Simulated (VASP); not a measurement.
# GaN (F-43m) in VASP: settings compared, part 2 of 2

VASP 6.6.1. The steps go on from the part before.

**4. Elastic constants, PBEsol**

Contents of INCAR:

```
PREC     = Accurate       # precision mode
ENCUT    = 600            # plane-wave cutoff, eV
EDIFF    = 1E-8           # SCF threshold, eV
ISMEAR   = -1             # smearing method
SIGMA    = 0.05           # smearing width, eV
LREAL    = False          # projectors in reciprocal space
LASPH    = True           # aspherical terms in the spheres
NELM     = 100            # most SCF steps
ALGO     = Normal         # electronic algorithm
ISIF     = 3              # what is computed and relaxed
LWAVE    = False          # write WAVECAR
LCHARG   = True           # write CHGCAR
GGA      = PS             # functional
IBRION   = 6              # ionic algorithm
NFREE    = 2            
POTIM    = 0.015          # step
NSW      = 1              # ionic steps
```

Contents of KPOINTS:

```
regular mesh
0
Gamma
  7 7 7
```

Contents of POSCAR:

```
GaN
1.0
    0.0000000000      2.2535006075      2.2535006075
    2.2535006075      0.0000000000      2.2535006075
    2.2535006075      2.2535006075      0.0000000000
Ga N
1 1
Direct
    0.0000000000      0.0000000000      0.0000000000
    0.2500000000      0.2500000000      0.2500000000
```

Potentials or basis: VASP PAW PBE potentials, release 64 (Ga_d, N).

Launch:

```console
$ cat potpaw_PBE.64/Ga_d/POTCAR potpaw_PBE.64/N/POTCAR > POTCAR
$ mpirun -np 1 vasp_std > vasp.out
```

OUTCAR:

```text
PREC = Accurate
   ENCUT = 600
   EDIFF = 1E-8
   ISMEAR = -1
   LREAL = False
   LASPH = True
   NELM = 100
   ISIF = 3
   GGA = PS
   IBRION = 6
   NFREE = 2
   POTIM = 0.015
   NSW = 1

 ion  position               nearest neighbor table
   1  0.000  0.000  0.000-   2 1.95   2 1.95   2 1.95   2 1.95
   2  0.250  0.250  0.250-   1 1.95   1 1.95   1 1.95   1 1.95

  LATTYP: Found a face centered cubic cell.
 ALAT       =     4.5070012150

  Lattice vectors:

 A1 = (   0.0000000000,   2.2535006075,   2.2535006075)
 A2 = (   2.2535006075,   0.0000000000,   2.2535006075)
 A3 = (   2.2535006075,   2.2535006075,   0.0000000000)

Analysis of symmetry for initial positions (statically):
=====================================================================
 Subroutine PRICEL returns:
 Original cell was already a primitive cell.

 Routine SETGRP: Setting up the symmetry group for a
 face centered cubic supercell.

 Subroutine GETGRP returns: Found 24 space group operations
 (whereof 24 operations were pure point group operations)
 out of a pool of 48 trial point group operations.

The static configuration has the point symmetry T_d .

Analysis of symmetry for dynamics (positions and initial velocities):
=====================================================================
 Subroutine PRICEL returns:
 Original cell was already a primitive cell.
[... 743 lines left out ...]
  Total       -0.2136365     -0.2094513     -0.2094513      0.0000000      0.1178017      0.0000000
  in kB      -14.9548812    -14.6619090    -14.6619090      0.0000000      8.2462999      0.0000000
  external PRESSURE =     -14.7595664 kB  Pullay stress =       0.0000000 kB
[... 17 lines left out ...]
  FREE ENERGIE OF THE ION-ELECTRON SYSTEM (eV)
  ---------------------------------------------------
  free  energy   TOTEN  =       -13.1208485388 eV

  energy  without entropy=      -13.1208485378  energy(sigma->0) =      -13.12084854

 INTERNAL STRAIN TENSORS FROM STRAINED CELLS
 ============================================

 INTERNAL STRAIN TENSOR FOR ION    1 for displacements in x,y,z  (eV/Angst):
          X           Y           Z          XY          YZ          ZX
  --------------------------------------------------------------------------------
  x     0.00000    -0.00000    -0.00000     0.00000     7.86303     0.00000
  y     0.00000    -0.00000     0.00000     0.00000     0.00000     7.86370
  z     0.00000    -0.00000    -0.00000     7.86211     0.00000    -0.00000

 INTERNAL STRAIN TENSORS FROM DISPLACED ATOMS
 ============================================

 INTERNAL STRAIN TENSOR FOR ION    1 for displacements in x,y,z  (eV/Angst):
          X           Y           Z          XY          YZ          ZX
  --------------------------------------------------------------------------------
  x    -0.00000    -0.00000    -0.00000     0.00000     7.85726     0.00000
  y     0.00000    -0.00000     0.00000     0.00000     0.00000     7.85726
  z    -0.00000    -0.00000    -0.00000     7.85726     0.00000     0.00000

 INTERNAL STRAIN TENSOR FOR ION    2 for displacements in x,y,z  (eV/Angst):
          X           Y           Z          XY          YZ          ZX
  --------------------------------------------------------------------------------
  x    -0.00000    -0.00000    -0.00000     0.00000    -7.85343     0.00000
  y    -0.00000    -0.00000    -0.00000     0.00000     0.00000    -7.85343
  z    -0.00000    -0.00000    -0.00000    -7.85343     0.00000     0.00000

 Eigenvectors and eigenvalues of the dynamical matrix
 ----------------------------------------------------

   1 f  =   15.837613 THz    99.510656 2PiTHz  528.285900 cm-1    65.499074 meV
             X         Y         Z           dx          dy          dz
      0.000000  0.000000  0.000000     0.000521    0.028164    0.408150
      1.126750  1.126750  1.126750    -0.001162   -0.062815   -0.910315
[... 21 lines left out ...]
   6 f/i=    0.003217 THz     0.020210 2PiTHz    0.107291 cm-1     0.013302 meV
             X         Y         Z           dx          dy          dz
      0.000000  0.000000  0.000000    -0.264307    0.342719    0.803310
      1.126750  1.126750  1.126750    -0.118505    0.153662    0.360173

--------------------------------------------------------------------------------------------------------

 ELASTIC MODULI CONTR FROM IONIC RELAXATION (kBar)
 Direction    XX          YY          ZZ          XY          YZ          ZX
 --------------------------------------------------------------------------------
 XX          -0.0000     -0.0000     -0.0000     -0.0000     -0.0000     -0.0000
 YY          -0.0000     -0.0000     -0.0000     -0.0000     -0.0000     -0.0000
 ZZ          -0.0000     -0.0000     -0.0000     -0.0000     -0.0000     -0.0000
 XY          -0.0000     -0.0000     -0.0000   -360.8424      0.0000      0.0000
 YZ          -0.0000     -0.0000     -0.0000      0.0000   -360.8424      0.0000
 ZX          -0.0000     -0.0000     -0.0000      0.0000      0.0000   -360.8424
 --------------------------------------------------------------------------------

 TOTAL ELASTIC MODULI (kBar)
 Direction    XX          YY          ZZ          XY          YZ          ZX
 --------------------------------------------------------------------------------
 XX        2654.9257   1414.5511   1414.5511     -0.0000      0.0000      0.0000
 YY        1414.5511   2654.9257   1414.5511     -0.0000     -0.0000     -0.0000
 ZZ        1414.5511   1414.5511   2654.9257     -0.0000     -0.0000     -0.0000
 XY          -0.0000     -0.0000     -0.0000   1518.4100      0.0000      0.0000
 YZ           0.0000     -0.0000     -0.0000      0.0000   1518.4100      0.0000
 ZX           0.0000     -0.0000     -0.0000      0.0000      0.0000   1518.4100
 --------------------------------------------------------------------------------
```

OSZICAR:

```text
N       E                     dE             d eps       ncg     rms          rms(c)
DAV:   1     0.910215677479E+02    0.91022E+02   -0.10787E+04   552   0.271E+03
DAV:   2    -0.744351233034E+01   -0.98465E+02   -0.92544E+02   585   0.372E+02
DAV:   3    -0.148109043073E+02   -0.73674E+01   -0.73143E+01   605   0.929E+01
DAV:   4    -0.149279264177E+02   -0.11702E+00   -0.11696E+00   632   0.128E+01
[... 196 lines left out ...]
DAV:   4    -0.131208521631E+02   -0.95633E-05   -0.19201E-04  1937   0.166E-01    0.210E-02
DAV:   5    -0.131208495147E+02    0.26484E-05   -0.71025E-06  2043   0.323E-02    0.129E-02
DAV:   6    -0.131208484845E+02    0.10302E-05   -0.33468E-06  1734   0.298E-02    0.137E-03
DAV:   7    -0.131208485365E+02   -0.52024E-07   -0.47560E-07  2024   0.948E-03    0.126E-03
DAV:   8    -0.131208485388E+02   -0.22810E-08   -0.17836E-08  1534   0.152E-03
  17 F= -.13120849E+02 E0= -.13120849E+02  d E =-.989381E-09
```

stdout:

```text
POSCAR found type information on POSCAR GaN
 POSCAR found :  2 types and       2 ions
 scaLAPACK will be used
 -----------------------------------------------------------------------------
|                                                                             |
|                                                                             |
|     You enforced a specific xc type in the INCAR file but a different       |
|     I HOPE YOU KNOW WHAT YOU ARE DOING!                                     |
[... 32 lines left out ...]
 Finite differences progress:
 bond charge predicted
 Finite differences progress:
 bond charge predicted
 Finite differences progress:
 bond charge predicted
 Finite differences progress:
 bond charge predicted
 Finite differences progress:
 bond charge predicted
 Finite differences progress:
 bond charge predicted
 Finite differences progress:
```

It took 5.1 min on 1 thread of Intel Xeon 6975P-C, shared host; peak memory 0.22 GiB.

What came out:

```
Elastic constants C11, C12, C44                         : 264, 140, 152 GPa
Voigt bulk modulus                                      : 181 GPa
Highest phonon frequency at Γ, LO-TO splitting left out : 528 cm⁻¹
```

Phonon frequencies in cm⁻¹ (negative: imaginary):
| q point | frequencies |
| --- | --- |
| (0.000, 0.000, 0.000) | 0 0 0 528 528 528 |

Elastic tensor in Voigt notation (GPa, in the Cartesian axes of the cell as first typed):
```
264 140 140   0   0   0
140 264 140   0   0   0
140 140 264   0   0   0
  0   0   0 152   0   0
  0   0   0   0 152   0
  0   0   0   0   0 152
```

Clamped-ion elastic tensor (GPa):
```
264 140 140   0   0   0
140 264 140   0   0   0
140 140 264   0   0   0
  0   0   0 188   0   0
  0   0   0   0 188   0
  0   0   0   0   0 188
```

On the elastic constants: the cell is under a tension of 1.5 GPa (a pressure of −1.5 GPa), the mean of the first three numbers on OUTCAR's first "in kB" line. That line isn't among those quoted here. With IBRION = 6, VASP's tables follow a convention in which the nine constants of the upper-left block (C11, C12, …, C33) lack the cell's pressure, while stability, moduli and sound speeds follow from the slopes of stress against strain, which include it. So 1.5 GPa was taken from those nine, and the others, such as C44, are unchanged. That makes C11 264 GPa in place of 265, and the Voigt bulk modulus 181 GPa in place of 183. The table in the OUTCAR excerpt is as VASP printed it.

Caveat: the cell is under stress, which shifts elastic constants; the PAW data sets were made with another functional, which shifts forces and pressure a little.
